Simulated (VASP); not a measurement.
Wanted: the native input for a VASP 6.6.1 run.

```yaml
Task: single point
Functional: PBEsol
Potentials_or_basis: VASP PAW PBE potentials, release 64 (Sn_d, Se)
Cutoff: 520 eV
k_mesh: 12 × 12 × 12
Occupations: gaussian, width 0.02 eV
Spin: no spin polarisation
Dipole_correction: no
k_mesh_for_the_DOS: 18 × 18 × 18
Occupations_for_the_DOS: tetrahedron
Further_INCAR_settings: ALGO = Normal; EDIFF = 1e-06; NBANDS = 17
```

SnSe:

```
Sn Se
1.0
    -2.14418    2.14418    3.04584
     2.14418   -2.14418    3.04584
     2.14418    2.14418   -3.04584
Sn Se
1 1
Direct
  0.26177 0.26177 0.00000
  0.73823 0.73823 0.00000
```

These files were run (other wordings do the same):

POSCAR

```
SnSe
1.0
   -2.1441760442      2.1441760442      3.0458386458
    2.1441760442     -2.1441760442      3.0458386458
    2.1441760442      2.1441760442     -3.0458386458
Sn Se
1 1
Direct
    0.2617670146      0.2617670146      0.0000000000
    0.7382329854      0.7382329854      0.0000000000
```

INCAR.step1

```
PREC = Accurate ; ENCUT = 520
EDIFF = 1E-6 ; ISMEAR = 0
SIGMA = 0.02 ; LREAL = False
LASPH = True ; NELM = 60
ALGO = Normal ; ISIF = 2
LWAVE = False ; LCHARG = True
GGA = PS ; NBANDS = 17
```

KPOINTS.step1

```
Automatic mesh
0
Gamma
  12 12 12
```

INCAR.step2

```
PREC = Accurate ; ENCUT = 520
EDIFF = 1E-6 ; ISMEAR = -5
SIGMA = 0.02 ; LREAL = False
LASPH = True ; NELM = 60
ALGO = Normal ; ISIF = 2
LWAVE = False ; LCHARG = False
GGA = PS ; LORBIT = 11
NBANDS = 17 ; NEDOS = 2001
ICHARG = 11
```

KPOINTS.step2

```
Automatic mesh
0
Gamma
  18 18 18
```

Potentials or basis: VASP PAW PBE potentials, release 64 (Sn_d, Se).

Run with:

```sh
$ cat potpaw_PBE.64/Sn_d/POTCAR potpaw_PBE.64/Se/POTCAR > POTCAR
$ cp INCAR.step1 INCAR
$ cp KPOINTS.step1 KPOINTS
$ mpirun -np 1 vasp_std > vasp.out
$ cp INCAR.step2 INCAR
$ cp KPOINTS.step2 KPOINTS
$ mpirun -np 1 vasp_std > vasp.out
```

Results of the run:

```json
{
  "Valence electrons inside the program's atomic spheres": "Sn 12.03; Se 3.77"
}
```

Wall time 6.9 min on 1 thread of Intel Xeon 8259CL, with other jobs on the host, peak memory 0.54 GiB.
